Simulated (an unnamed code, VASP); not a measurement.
## AlCo3: VASP beside the unnamed code

```
Al Co
1.0
    -2.37049    2.37049    2.37049
     2.37049   -2.37049    2.37049
     2.37049    2.37049   -2.37049
Al Co
1 3
Cartesian
  0.0000 0.0000 0.0000
  2.3705 0.0000 0.0000
  0.0000 2.3705 0.0000
  0.0000 0.0000 2.3705
```

Alike in both runs: functional PBE; k mesh 6 × 6 × 6; occupations gaussian, width 0.1 eV; collinear spin.

The unnamed code relaxed the structure, and its values are those at the end. VASP's run is a single point on that final structure, the one shown.

```csv
,VASP,unnamed code
version,VASP 6.6.1,unnamed code
potentials or method,"VASP PAW PBE potentials, release 64 (Al, Co), cutoff 600 eV","scalar-relativistic, plane waves, PAW"
valence electrons in the cell,30,54
```

```tsv
	VASP	unnamed code	unnamed code less VASP
gap on the k mesh at the Fermi level (eV)	none	none	-
pressure (GPa)	-0.7	-0.2	+0.45
net moment per atom (μB)	1.07	1.08	+0.009
size of the moment on the site where the two differ most (μB)	1.46	1.48	+0.016
```

Site moments also hang on the region over which each program counts them. A gap of «none» marks a metal or a gap that the smearing closes. VASP's potentials hold 30 valence electrons a cell and the unnamed code's 54, so a difference there can come from the potentials and not from the codes.

Time and hardware:

- unnamed code: 13 s of wall time on 1 thread of an Arm Neoverse V1, started by `dft run input.yaml --threads 1 --pin off --max-ram 2560MiB --backend cpu --events-out ev --progress --plain --runs-dir out`.

Each run was timed once on a host shared with other jobs, which can slow it. The unnamed code's time covers its whole relaxation, of 3 steps. The unnamed code was a development build. These times show the scale of the cost.
